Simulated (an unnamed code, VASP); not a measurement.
One calculation of CdS, two programs

The input INCAR:

```
PREC = Accurate
ENCUT = 500
EDIFF = 1E-6
ISMEAR = 0
SIGMA = 0.02
LREAL = F
LASPH = T
NELM = 120
ALGO = Normal
ISIF = 2
LWAVE = F
LCHARG = F
GGA = PE
NBANDS = 16
GGA_COMPAT = F
```

File KPOINTS:

```
Automatic mesh
0
Gamma
  8 8 8
```

File POSCAR:

```
CdS
1.0
    0.0000000000      2.9634773978      2.9634773978
    2.9634773978      0.0000000000      2.9634773978
    2.9634773978      2.9634773978      0.0000000000
Cd S
1 1
Direct
    0.0000000000      0.0000000000      0.0000000000
    0.2500000000      0.2500000000      0.2500000000
```

Input for the unnamed code:

```yaml
crystal:
  lattice:
    - [0.0, 2.9634773978, 2.9634773978]
    - [2.9634773978, 0.0, 2.9634773978]
    - [2.9634773978, 2.9634773978, 0.0]
  atoms:
    - { symbol: Cd, position: [0.0, 0.0, 0.0] }
    - { symbol: S, position: [0.25, 0.25, 0.25] }
basis:
  ecutwfc: 420
kpoints:
  mp_grid: { grid: [8, 8, 8] }
  band_path:
    path:
      - [[0.0, 0.0, 0.0], [-0.5, -0.5, 0.0], [-0.375, -0.375, 0.25]]
      - [[-0.375, 0.0, 0.375], [0.0, 0.0, 0.0], [0.0, 0.0, 0.5], [-0.5, -0.25, 0.25], [-0.5, -0.5, 0.0]]
    npoints: 10
hamiltonian:
  xc: pbe
  pseudopotentials: { kind: paw, paw: { folder: soft_1 } }
scf:
  occupations: { method: gaussian, width: 0.02 }
  n_extra_bands: 7
output:
  forces: true
  stress: true
  eigenvalues: true
```

Alike in both runs: task single point; functional PBE; k mesh 8 × 8 × 8; occupations gaussian, width 0.02 eV; no spin polarisation.

```csv
,VASP,unnamed code
version,VASP 6.6.1,unnamed code
potentials or method,"VASP PAW PBE potentials, release 64 (Cd, S)","scalar-relativistic, plane waves, PAW"
plane-wave cutoff (eV),500,420
valence electrons in the cell,18,26
```

The unnamed code gave:

| Quantity | Value |
| --- | --- |
| gap on the k mesh at the Fermi level (eV) | 1.04 |
| least direct gap on the mesh (eV) | 1.04 |
| pressure (GPa) | 0.0 |

Q: Which values does VASP return?

A: gap on the k mesh at the Fermi level (eV): 1.04; least direct gap on the mesh (eV): 1.04; pressure (GPa): 0.3.

VASP's potentials hold 18 valence electrons a cell and the unnamed code's 26, so a difference there can come from the potentials and not from the codes.

Run times:

- unnamed code: 1.1 s of wall time on 4 threads of an Intel Xeon Platinum 8488C (Sapphire Rapids), started by `dft run input.yaml --threads 4 --pin off --max-ram 10240MiB --backend cpu --events-out ev --progress --plain --runs-dir out`.

Each run was timed once on a host shared with other jobs, which can slow it. A run may also have computed things that aren't shown. The unnamed code was a development build. These times show the scale of the cost.
